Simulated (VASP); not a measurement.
# NaHF2 (R3m) in VASP: notebook, part 3 of 3

VASP 6.6.1.

**5. Single point, LDA (shortest bond scaled by 0.9)**

The input, INCAR:

```
SYSTEM = NaHF2
PREC = Accurate ; ENCUT = 520
EDIFF = 1E-6 ; ISMEAR = -1
SIGMA = 0.03 ; LREAL = .False.
LASPH = .True. ; NELM = 80
ALGO = Normal ; ISIF = 2
LWAVE = .False. ; LCHARG = .False.
NBANDS = 19
```

The input, KPOINTS:

```
regular mesh
0
Gamma
  7 7 7
  0 0 0
```

The input, POSCAR:

```
NaHF2
1.0
    1.6972920983      0.9799320498      4.5708320076
   -1.6972920983      0.9799320498      4.5708320076
    0.0000000000     -1.9598640997      4.5708320076
Na H F
1 1 2
Direct
    0.0000000000      0.0000000000      0.0000000000
    0.5041459410      0.5041459410      0.5041459410
    0.5787728790      0.5787728790      0.5787728790
    0.4170811800      0.4170811800      0.4170811800
```

Potentials or basis: VASP PAW LDA potentials, release 64 (Na_pv, H, F).

The run is started by

```
$ cat potpaw_LDA.64/Na_pv/POTCAR potpaw_LDA.64/H/POTCAR potpaw_LDA.64/F/POTCAR > POTCAR
$ mpirun -np 1 vasp_std > vasp.out
```

OUTCAR:

```text
SYSTEM = NaHF2
   PREC = Accurate
   ENCUT = 520
   EDIFF = 1E-6
   ISMEAR = -1
   LREAL = .False.
   LASPH = .True.
   NELM = 80
   ISIF = 2

 ion  position               nearest neighbor table
   1  0.000  0.000  0.000-   4 2.27   4 2.27   4 2.27   3 2.30   3 2.30   3 2.30
   2  0.504  0.504  0.504-   3 1.02   4 1.19
   3  0.579  0.579  0.579-   2 1.02   1 2.30   1 2.30   1 2.30
   4  0.417  0.417  0.417-   2 1.19   1 2.27   1 2.27   1 2.27

  LATTYP: Found a trigonal (rhomboedric) cell.
 ALAT       =     4.9732858887
 COS(alpha) =     0.7670534280

  Lattice vectors:

 A1 = (   1.6972920983,   0.9799320498,   4.5708320076)
 A2 = (  -1.6972920983,   0.9799320498,   4.5708320076)
 A3 = (   0.0000000000,  -1.9598640997,   4.5708320076)

Analysis of symmetry for initial positions (statically):
=====================================================================
 Subroutine PRICEL returns:
 Original cell was already a primitive cell.

 Routine SETGRP: Setting up the symmetry group for a
 trigonal (rhombohedral) supercell.

 Subroutine GETGRP returns: Found  6 space group operations
 (whereof  6 operations were pure point group operations)
 out of a pool of 12 trial point group operations.

The static configuration has the point symmetry C_3v.

Analysis of symmetry for dynamics (positions and initial velocities):
=====================================================================
 Subroutine PRICEL returns:
 Original cell was already a primitive cell.

 Routine SETGRP: Setting up the symmetry group for a
 trigonal (rhombohedral) supercell.

 Subroutine GETGRP returns: Found  6 space group operations
 (whereof  6 operations were pure point group operations)
 out of a pool of 12 trial point group operations.

[... 114 lines left out ...]
   PSTRESS=    0.0 pullay stress
   NELECT =      22.0000    total number of electrons
   NUPDOWN=      -1.0000    fix difference up-down
   EMIN   =  10.00;   EMAX   =-10.00  energy-range for DOS
   EFERMI =   0.00;   METHOD = LEGACY
   ISMEAR =    -1;   SIGMA  =   0.03  broadening in eV -4-tet -1-fermi 0-gaus
   EFERMI_NEDOS =   21; number of points for ismear=-14 and -15
   IALGO  =     38    algorithm
   IMIX   =      4    mixing-type and parameters
     AMIX     =   0.40;   BMIX     =  1.00
     AMIX_MAG =   1.60;   BMIX_MAG =  1.00
  volume/ion in A,a.u.               =      11.40        76.95
  Fermi-wavevector in a.u.,A,eV,Ry     =   1.283855  2.426134 22.426267  1.648284
  Thomas-Fermi vector in A             =   2.416083
   LORBIT       =      0    0 simple, 1 ext, 2 COOP (PROOUT), +10 PAW based schemes
   GGA     = CA    functional components
   LHFCALC =     F    Hartree Fock is set to
   AEXX    =    0.0000 exact exchange contribution
   IVDW    =     0    specifies the selected vdW correction
   LEPSILON=     F    determine dielectric tensor
   LRPA    =     F    only Hartree local field effects (RPA)
 non-spin polarized calculation
  energy-cutoff  :      520.00
  volume of cell :       45.61
 maximum number of plane-waves:      1262
 NGX is ok and might be reduce to    40
   NGX = 19   NGY = 19   NGZ = 19

 number of electron      22.0000002 magnetization

 Free energy of the ion-electron system (eV)
  ---------------------------------------------------
  ext. energy  EPLUGINS =         0.00000000
  ---------------------------------------------------
  free energy    TOTEN  =       -18.66667472 eV

  energy without entropy =      -18.66667472  energy(sigma->0) =      -18.66667472

 E-fermi :  -3.1046     XC(G=0):  -9.0367

 val. band max:       -3.8684364118   @ k =   0.4286   0.4286   0.4286
 cond. band min:       2.7019966368   @ k =   0.0000   0.0000   0.0000
 fundamental gap:      6.5704330485
 Fermi energy:        -3.1045980297

 k-point     1 :       0.0000    0.0000    0.0000
  band No.  band energies     occupation
      1     -24.7849      2.00000
      2     -23.0198      2.00000
      3     -22.2784      2.00000
      4     -22.2784      2.00000
      5     -21.9157      2.00000
      6      -9.3987      2.00000
[... 505 lines left out ...]
      6      -8.9923      2.00000
[... 11 lines left out ...]
     18      15.6667      0.00000
     19      16.5138      0.00000

 [... further k-points ...]
[... 5 lines left out ...]
  --------------------------------------------------------------------------------------
  -------------------------------------------------------------------------------------
  Total       -0.5991730     -0.5991730      2.2449889      0.0000000     -0.0000000      0.0000000
  in kB      -21.0457179    -21.0457179     78.8543603      0.0000000     -0.0000000      0.0000000
  external PRESSURE =      12.2543081 kB  Pullay stress =       0.0000000 kB

 VOLUME and BASIS-vectors are now :
 -----------------------------------------------------------------------------
  energy-cutoff  :      520.00
  volume of cell :       45.61
      direct lattice vectors                 reciprocal lattice vectors
     1.697292098  0.979932050  4.570832008     0.294586890  0.170079820  0.072926183
    -1.697292098  0.979932050  4.570832008    -0.294586890  0.170079820  0.072926183
     0.000000000 -1.959864100  4.570832008     0.000000000 -0.340159640  0.072926183

 POSITION                                       TOTAL-FORCE (eV/Angst)
 -----------------------------------------------------------------------------------
      0.00000      0.00000      0.00000         0.000000     -0.000000      0.146305
      0.00000     -0.00000      6.91310         0.000000      0.000000     -1.622149
      0.00000     -0.00000      7.93642         0.000000     -0.000000      2.296024
      0.00000     -0.00000      5.71922         0.000000      0.000000     -0.820181
 -----------------------------------------------------------------------------------
    total drift:                                0.000000     -0.000000      0.000548

  FREE ENERGIE OF THE ION-ELECTRON SYSTEM (eV)
  ---------------------------------------------------
  free  energy   TOTEN  =       -18.6666747165 eV

  energy  without entropy=      -18.6666747165  energy(sigma->0) =      -18.66667472
```

OSZICAR:

```text
N       E                     dE             d eps       ncg     rms          rms(c)
DAV:   1     0.188028202778E+03    0.18803E+03   -0.12006E+04  1691   0.127E+03
DAV:   2    -0.690370422375E+01   -0.19493E+03   -0.18430E+03  1746   0.358E+02
DAV:   3    -0.198671427319E+02   -0.12963E+02   -0.12909E+02  2002   0.927E+01
DAV:   4    -0.200197382644E+02   -0.15260E+00   -0.15253E+00  2063   0.106E+01
DAV:   5    -0.200215039054E+02   -0.17656E-02   -0.17656E-02  1866   0.111E+00    0.682E+00
DAV:   6    -0.187279908021E+02    0.12935E+01   -0.40210E+00  1852   0.155E+01    0.218E+00
DAV:   7    -0.186874617119E+02    0.40529E-01   -0.64317E-02  1796   0.212E+00    0.134E+00
DAV:   8    -0.186662571650E+02    0.21205E-01   -0.29809E-02  2144   0.205E+00    0.179E-01
DAV:   9    -0.186664594502E+02   -0.20229E-03   -0.35875E-03  1983   0.488E-01    0.800E-02
DAV:  10    -0.186666097082E+02   -0.15026E-03   -0.19959E-04  1838   0.146E-01    0.328E-02
DAV:  11    -0.186666744484E+02   -0.64740E-04   -0.65038E-05  1745   0.713E-02    0.106E-02
DAV:  12    -0.186666748515E+02   -0.40310E-06   -0.11559E-05  2148   0.362E-02    0.600E-03
DAV:  13    -0.186666747165E+02    0.13497E-06   -0.18202E-06  1400   0.157E-02
   1 F= -.18666675E+02 E0= -.18666675E+02  d E =-.571435E-12
```

Wall time 67 s (1 thread of Intel Xeon Platinum 8488C (Sapphire Rapids), shared host); peak memory 0.19 GiB.

Results:

```
Free energy            : -18.6667 eV
Pressure               : 1.2 GPa
Largest force          : 2.296 eV/Å
Band gap on the k mesh : 6.57 eV (least direct gap 6.69 eV)
```

Forces in eV/Å, atoms in the order of the input:
```
Na   0.000  0.000  0.146
H    0.000  0.000 -1.622
F    0.000  0.000  2.296
F    0.000  0.000 -0.820
```

Stress tensor (GPa, compression positive):
```
-2.10  0.00  0.00
 0.00 -2.10  0.00
 0.00  0.00  7.89
```

Caveat: the cell differs from its parent crystal (shortest bond scaled by 0.9); the stress differs along the axes, from -2 to 8 GPa; forces of over 1 eV/Å act on the atoms, so gaps and moduli don't describe the material at rest.

**6. Single point, LDA (shortest bond scaled by 0.9)**

The input, INCAR:

```
SYSTEM = NaHF2
  ALGO = Normal
  EDIFF = 1E-6
  ENCUT = 520
  GGA = CA
  ISIF = 2
  ISMEAR = -1
  LASPH = .TRUE.
  LCHARG = .TRUE.
  LELF = .TRUE.
  LREAL = .FALSE.
  LVHAR = .TRUE.
  LWAVE = .FALSE.
  NBANDS = 19
  NELM = 100
  PREC = Accurate
  SIGMA = 0.03
```

The input, KPOINTS:

```
k-points
0
G
  7 7 7
  0 0 0
```

POSCAR is that of step 5.

Potentials or basis: VASP PAW LDA potentials, release 64 (Na_pv, H, F).

The run is started by

```
$ cat potpaw_LDA.64/Na_pv/POTCAR potpaw_LDA.64/H/POTCAR potpaw_LDA.64/F/POTCAR > POTCAR
$ mpirun -np 1 vasp_std > vasp.out
```

Run time: 59 s. Hardware: 1 thread of Intel Xeon Platinum 8488C (Sapphire Rapids), shared host; peak memory 0.19 GiB.

The run converged. Its results:

* Free energy: -18.6667 eV
* Pressure: 1.2 GPa
* Largest force: 2.296 eV/Å
* Band gap on the k mesh: 6.57 eV (least direct gap 6.69 eV)

Forces on the atoms (eV/Å):
```
Na   0.000  0.000  0.146
H    0.000  0.000 -1.622
F    0.000  0.000  2.296
F    0.000  0.000 -0.820
```

Stress tensor (GPa, compression positive):
```
-2.10  0.00  0.00
 0.00 -2.10  0.00
 0.00  0.00  7.89
```

Levels at points of the mesh, in eV from the valence-band top:
```
           k point  band 8  band 9  band 10  band 11  band 12  band 13  band 14  band 15
(0.00, 0.00, 0.00)   -1.08   -0.28    -0.12    -0.12     6.57    12.84    13.79    18.43
```

Caveat: the cell differs from its parent crystal (shortest bond scaled by 0.9); the stress differs along the axes, from -2 to 8 GPa; forces of over 1 eV/Å act on the atoms, so gaps and moduli don't describe the material at rest. A k mesh can miss the band edges.

**7. Overview**

```tsv
cell	gap on the mesh (eV)	pressure (GPa)	largest force (eV/Å)
as given, shortest bond scaled by 1.05	6.67	-2.0	0.42
as given, shortest bond scaled by 0.95	6.70	-0.4	1.04
as given, shortest bond scaled by 0.9	6.57	1.2	2.30
```

Alike in all rows: task single point; level LDA; potentials or basis VASP PAW LDA potentials, release 64 (Na_pv, H, F); no spin polarisation; k mesh 7 × 7 × 7; cutoff (eV) 520; smearing fermi-dirac 0.03 eV.

Caveats: forces of over 1 eV/Å act on the atoms, so gaps and moduli don't describe the material at rest (at least some runs); the stress differs along the axes, from -2 to 8 GPa (at least some runs).

Total energies depend on the potentials used, so only differences within one code and one set of settings carry meaning.
